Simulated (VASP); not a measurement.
# HC8 in VASP: single point with PBE

Aim: the single point of HC8 with PBE.

Program: VASP 6.6.1. These are calculated values, not measurements. Logs are shortened: lines on timing, memory, paths and dates and some standing lists are left out, and cuts for length are marked.

## (1) The cell of the first run

The cell holds a slab with vacuum, 9 atoms: a = 2.526 Å, b = 2.526 Å, c = 27.672 Å, α = 90.00°, β = 90.00°, γ = 120.00°.

## (2) Single point, PBE

Input file INCAR:

```
SYSTEM = HC8
  PREC = Accurate
  ENCUT = 520
  EDIFF = 1E-6
  ISMEAR = 0
  SIGMA = 0.05
  LREAL = .False.
  LASPH = .True.
  NELM = 120
  ALGO = Normal
  ISIF = 2
  LWAVE = .False.
  LCHARG = .False.
  LDIPOL = .True.
  IDIPOL = 3
  DIPOL = 0.5 0.5 0.360
  GGA = PE
  NBANDS = 26
  GGA_COMPAT = .False.
  NELMDL = -8
```

Input file KPOINTS:

```
Automatic mesh
0
Gamma
  15 15 1
  0 0 0
```

Input file POSCAR:

```
HC8
1.0
    2.5255210061      0.0000000290      0.0000000000
   -1.2627605281      2.1871653346      0.0000000000
    0.0000000000      0.0000000000     27.6721875550
C H
8 1
Direct
    1.0000000000      0.0000000000      0.2569249851
    0.6666666667      0.3333333333      0.2745350378
    0.6666666667      0.3333333333      0.3307089994
    0.3333333333      0.6666666667      0.3492315099
    0.3333333333      0.6666666667      0.4053437917
    0.0000000000      0.0000000000      0.4236211592
    0.0000000000      0.0000000000      0.4809074440
    0.6666666667      0.3333333333      0.4976796363
    1.0000000000      0.0000000000      0.2168444786
```

Potentials or basis: VASP PAW PBE potentials, release 64 (C, H).

Command:

```sh
cat potpaw_PBE.64/C/POTCAR potpaw_PBE.64/H/POTCAR > POTCAR
mpirun -np 1 vasp_std > vasp.out
```

OUTCAR:

```text
SYSTEM = HC8
   PREC = Accurate
   ENCUT = 520
   EDIFF = 1E-6
   ISMEAR = 0
   LREAL = .False.
   LASPH = .True.
   NELM = 120
   ISIF = 2
   GGA = PE
   NELMDL = -8

 ion  position               nearest neighbor table
   1  0.000  0.000  0.257-   9 1.11   2 1.54   2 1.54   2 1.54
   2  0.667  0.333  0.275-   1 1.54   1 1.54   1 1.54   3 1.55
   3  0.667  0.333  0.331-   4 1.55   4 1.55   4 1.55   2 1.55
   4  0.333  0.667  0.349-   3 1.55   3 1.55   3 1.55   5 1.55
   5  0.333  0.667  0.405-   6 1.54   6 1.54   6 1.54   4 1.55
   6  0.000  0.000  0.424-   5 1.54   5 1.54   5 1.54   7 1.59
   7  0.000  0.000  0.481-   8 1.53   8 1.53   8 1.53   6 1.59
   8  0.667  0.333  0.498-   7 1.53   7 1.53   7 1.53
   9  0.000  0.000  0.217-   1 1.11

  LATTYP: Found a hexagonal cell.
 ALAT       =     2.5255210061
 C/A-ratio  =    10.9570213386

  Lattice vectors:

 A1 = (   2.5255210061,   0.0000000290,   0.0000000000)
 A2 = (  -1.2627605281,   2.1871653346,   0.0000000000)
 A3 = (   0.0000000000,   0.0000000000,  27.6721875550)

Analysis of symmetry for initial positions (statically):
=====================================================================
 Subroutine PRICEL returns:
 Original cell was already a primitive cell.

 Routine SETGRP: Setting up the symmetry group for a
 hexagonal supercell.

 Subroutine GETGRP returns: Found  6 space group operations
 (whereof  6 operations were pure point group operations)
 out of a pool of 24 trial point group operations.

The static configuration has the point symmetry C_3v.

Analysis of symmetry for dynamics (positions and initial velocities):
=====================================================================
 Subroutine PRICEL returns:
 Original cell was already a primitive cell.

 Routine SETGRP: Setting up the symmetry group for a
 hexagonal supercell.

 Subroutine GETGRP returns: Found  6 space group operations
 (whereof  6 operations were pure point group operations)
 out of a pool of 24 trial point group operations.

The dynamic configuration has the point symmetry C_3v.

 Subroutine INISYM returns: Found  6 space group operations
 (whereof  6 operations are pure point group operations),
 and found     1 'primitive' translations

----------------------------------------------------------------------------------------

                                     Primitive cell

  volume of cell :     152.8537

  direct lattice vectors                    reciprocal lattice vectors
     2.525521006  0.000000029  0.000000000     0.395957900  0.228606406  0.000000000
    -1.262760528  2.187165335  0.000000000    -0.000000005  0.457212803  0.000000000
     0.000000000  0.000000000 27.672187555     0.000000000  0.000000000  0.036137367

  length of vectors
     2.525521006  2.525521006 27.672187555     0.457212803  0.457212803  0.036137367

  position of ions in fractional coordinates (direct lattice)
     0.000000000  0.000000000  0.256924985
     0.666666667  0.333333333  0.274535038
     0.666666667  0.333333333  0.330708999
     0.333333333  0.666666667  0.349231510
     0.333333333  0.666666667  0.405343792
     0.000000000  0.000000000  0.423621159
     0.000000000  0.000000000  0.480907444
     0.666666667  0.333333333  0.497679636
     0.000000000  0.000000000  0.216844479

  ion indices of the primitive-cell ions
   primitive index   ion index
                 1           1
                 2           2
                 3           3
                 4           4
                 5           5
                 6           6
                 7           7
                 8           8
                 9           9

----------------------------------------------------------------------------------------

 KPOINTS: Automatic mesh

Automatic generation of k-mesh.
 Grid dimensions read from file:
 generate k-points for:   15   15    1

 Generating k-lattice:

  Cartesian coordinates                     Fractional coordinates (reciprocal lattice)
     0.026397193  0.015240427  0.000000000     0.066666667  0.000000000  0.000000000
    -0.000000000  0.030480854  0.000000000     0.000000000  0.066666667  0.000000000
     0.000000000  0.000000000  0.036137367     0.000000000  0.000000000  1.000000000

  Length of vectors
     0.030480854  0.030480854  0.036137367

  Shift w.r.t. Gamma in fractional coordinates (k-lattice)
     0.000000000  0.000000000  0.000000000

 Subroutine IBZKPT returns following result:
 ===========================================

 Found     27 irreducible k-points:

 Following reciprocal coordinates:
            Coordinates               Weight
  0.000000  0.000000  0.000000      1.000000
  0.066667  0.000000  0.000000      6.000000
  0.133333  0.000000  0.000000      6.000000
  0.200000  0.000000  0.000000      6.000000
  0.266667  0.000000  0.000000      6.000000
  0.333333  0.000000  0.000000      6.000000
[... 16 lines left out ...]
  0.333333  0.200000  0.000000     12.000000
  0.400000  0.200000  0.000000      6.000000
 [... further k-points ...]
   k-points           NKPTS =     27   k-points in BZ     NKDIM =     27   number of bands    NBANDS=     26
   number of dos      NEDOS =    301   number of ions     NIONS =      9
   total plane-waves  NPLWV =  84000
   dimension x,y,z NGX =    20 NGY =   20 NGZ =  210
   dimension x,y,z NGXF=    40 NGYF=   40 NGZF=  420
   ions per type =               8   1
   NGX,Y,Z   is equivalent  to a cutoff of  13.17, 13.17, 12.62 a.u.
   NGXF,Y,Z  is equivalent  to a cutoff of  26.33, 26.33, 25.23 a.u.
 SYSTEM =  HC8
   PREC   = accura    normal or accurate (medium, high low for compatibility)
   ISTART =      0    job   : 0-new  1-cont  2-samecut
   ICHARG =      2    charge: 1-file 2-atom 10-const
   ISPIN  =      1    spin polarized calculation?
   LNONCOLLINEAR =      F non collinear calculations
   LSORBIT =      F    spin-orbit coupling
   LASPH  =      T    aspherical Exc in radial PAW
   ENCUT  =  520.0 eV  38.22 Ry    6.18 a.u.   4.70  4.70 51.45*2*pi/ulx,y,z
   NELM   =    120;   NELMIN=  2; NELMDL= -8     # of ELM steps
   EDIFF  = 0.1E-05   stopping-criterion for ELM
   LREAL  =      F    real-space projection
   EDIFFG = 0.1E-04   stopping-criterion for IOM
   NSW    =      0    number of steps for IOM
   IBRION =     -1    ionic relax: 0-MD 1-quasi-New 2-CG
   NFREE  =      0    steps in history (QN), initial steepest desc. (CG)
   ISIF   =      2    stress and relaxation
   ISYM   =      2    0-nonsym 1-usesym 2-fastsym
   POTIM  = 0.5000    time-step for ionic-motion
   TEBEG  =    0.0;   TEEND  =   0.0 temperature during run
   PSTRESS=    0.0 pullay stress
   NELECT =      33.0000    total number of electrons
   NUPDOWN=      -1.0000    fix difference up-down
   EMIN   =  10.00;   EMAX   =-10.00  energy-range for DOS
   EFERMI =   0.00;   METHOD = LEGACY
   ISMEAR =     0;   SIGMA  =   0.05  broadening in eV -4-tet -1-fermi 0-gaus
   EFERMI_NEDOS =   21; number of points for ismear=-14 and -15
   IALGO  =     38    algorithm
   IMIX   =      4    mixing-type and parameters
     AMIX     =   0.40;   BMIX     =  1.00
     AMIX_MAG =   1.60;   BMIX_MAG =  1.00
  volume/ion in A,a.u.               =      16.98       114.61
  Fermi-wavevector in a.u.,A,eV,Ry     =   0.982096  1.855893 13.123000  0.964513
  Thomas-Fermi vector in A             =   2.113153
   LORBIT       =      0    0 simple, 1 ext, 2 COOP (PROOUT), +10 PAW based schemes
   GGA     = PE    functional components
   LHFCALC =     F    Hartree Fock is set to
   AEXX    =    0.0000 exact exchange contribution
   IVDW    =     0    specifies the selected vdW correction
   LEPSILON=     F    determine dielectric tensor
   LRPA    =     F    only Hartree local field effects (RPA)
 non-spin polarized calculation
 Gauss-broadening in eV      SIGMA  =   0.05
  energy-cutoff  :      520.00
  volume of cell :      152.85
 maximum number of plane-waves:      4147
 NGX is ok and might be reduce to    20

 number of electron      32.9999998 magnetization

 dipolmoment           0.000000      0.000000      0.112087 electrons x Angstroem

 Free energy of the ion-electron system (eV)
  ---------------------------------------------------
  ext. energy  EPLUGINS =         0.00000000
  ---------------------------------------------------
  free energy    TOTEN  =       -74.18987613 eV

  energy without entropy =      -74.18237687  energy(sigma->0) =      -74.18612650

 E-fermi :   0.8939     XC(G=0):  -4.7726

 val. band max:        0.8661316031   @ k =   0.3333   0.1333   0.0000
 cond. band min:       0.9052063518   @ k =   0.2667   0.2000   0.0000
 fundamental gap:      0.0390747487
 Fermi energy:         0.8938883929

 k-point     1 :       0.0000    0.0000    0.0000
  band No.  band energies     occupation
      1     -21.5996      2.00000
      2     -20.3561      2.00000
      3     -18.6461      2.00000
      4     -16.7000      2.00000
      5     -12.5892      2.00000
      6      -9.5937      2.00000
[... 18 lines left out ...]
     25       6.5295      0.00000
     26       6.9728      0.00000

 k-point     2 :       0.0667    0.0000    0.0000
  band No.  band energies     occupation
      1     -21.4909      2.00000
      2     -20.2488      2.00000
      3     -18.5414      2.00000
      4     -16.5996      2.00000
      5     -12.4930      2.00000
      6      -9.5099      2.00000
[... 18 lines left out ...]
     25       6.6686      0.00000
[... 608 lines left out ...]
     25       9.6899      0.00000
     26      10.1511      0.00000

 k-point    24 :       0.4000    0.2000    0.0000
  band No.  band energies     occupation
      1     -15.5435      2.00000
      2     -15.0930      2.00000
      3     -14.1854      2.00000
      4     -13.2922      2.00000
      5     -12.3605      2.00000
      6     -11.9395      2.00000
[... 18 lines left out ...]
     25      10.0269      0.00000
     26      10.3386      0.00000

 [... further k-points ...]

------------------------ aborting loop because EDIFF is reached ----------------------------------------

 vacuum level on the upper side and lower side of the slab       (xc-potential included)         1.597        -2.012

  FORCE on cell =-STRESS in cart. coord.  units (eV):
  Direction    XX          YY          ZZ          XY          YZ          ZX
  --------------------------------------------------------------------------------------
  -------------------------------------------------------------------------------------
  Total        0.2026686      0.2026686     -1.3110039      0.0000000      0.0000000      0.0000000
  in kB        2.1243253      2.1243253    -13.7416367      0.0000000      0.0000000      0.0000000
  external PRESSURE =      -3.1643287 kB  Pullay stress =       0.0000000 kB

 VOLUME and BASIS-vectors are now :
 -----------------------------------------------------------------------------
  energy-cutoff  :      520.00
  volume of cell :      152.85
      direct lattice vectors                 reciprocal lattice vectors
     2.525521006  0.000000029  0.000000000     0.395957900  0.228606406  0.000000000
    -1.262760528  2.187165335  0.000000000    -0.000000005  0.457212803  0.000000000
     0.000000000  0.000000000 27.672187555     0.000000000  0.000000000  0.036137367

 POSITION                                       TOTAL-FORCE (eV/Angst)
 -----------------------------------------------------------------------------------
      0.00000      0.00000      7.10968        -0.000000      0.000000     -0.010409
      1.26276      0.72906      7.59699        -0.000000     -0.000000      0.002220
      1.26276      0.72906      9.15144         0.000000     -0.000000     -0.002245
     -0.00000      1.45811      9.66400        -0.000000      0.000000     -0.053505
     -0.00000      1.45811     11.21675         0.000000      0.000000      0.230609
      0.00000      0.00000     11.72252         0.000000      0.000000     -0.250232
      0.00000      0.00000     13.30776         0.000000     -0.000000      3.452776
      1.26276      0.72906     13.77188         0.000000     -0.000000     -3.350168
      0.00000      0.00000      6.00056         0.000000      0.000000     -0.019047
 -----------------------------------------------------------------------------------
    total drift:                               -0.000000      0.000000     -0.000089

  FREE ENERGIE OF THE ION-ELECTRON SYSTEM (eV)
  ---------------------------------------------------
  free  energy   TOTEN  =       -74.1898761285 eV

  energy  without entropy=      -74.1823768707  energy(sigma->0) =      -74.18612650

 vacuum level on the upper side and lower side of the slab         6.081         2.407
```

Wall time 6.1 min (1 thread of Intel Xeon 8481C, shared host); peak memory 0.3 GiB.

Results:

```
Free energy            : -74.1899 eV
Largest force          : 3.453 eV/Å
Band gap on the k mesh : zero (an odd number of electrons rules out a gap without spin polarisation)
```

Forces in eV/Å, atoms in the order of the input:
```
C    0.000  0.000 -0.010
C    0.000  0.000  0.002
C    0.000  0.000 -0.002
C    0.000  0.000 -0.054
C    0.000  0.000  0.231
C    0.000  0.000 -0.250
C    0.000  0.000  3.453
C    0.000  0.000 -3.350
H    0.000  0.000 -0.019
```

Levels at points of the mesh, in eV from the Fermi level:
| k point | band 13 | band 14 | band 15 | band 16 | band 17 | band 18 | band 19 | band 20 |
| --- | --- | --- | --- | --- | --- | --- | --- | --- |
| (0.00, 0.00, 0.00) | -2.28 | -2.28 | -1.24 | -1.24 | 0.05 | 0.98 | 2.14 | 3.28 |

Caveat: an odd number of electrons without spin polarisation forces a metal; a magnetic or distorted state may lie lower.

The gap in the log of VASP goes by the Fermi energy; the results here count the filled bands.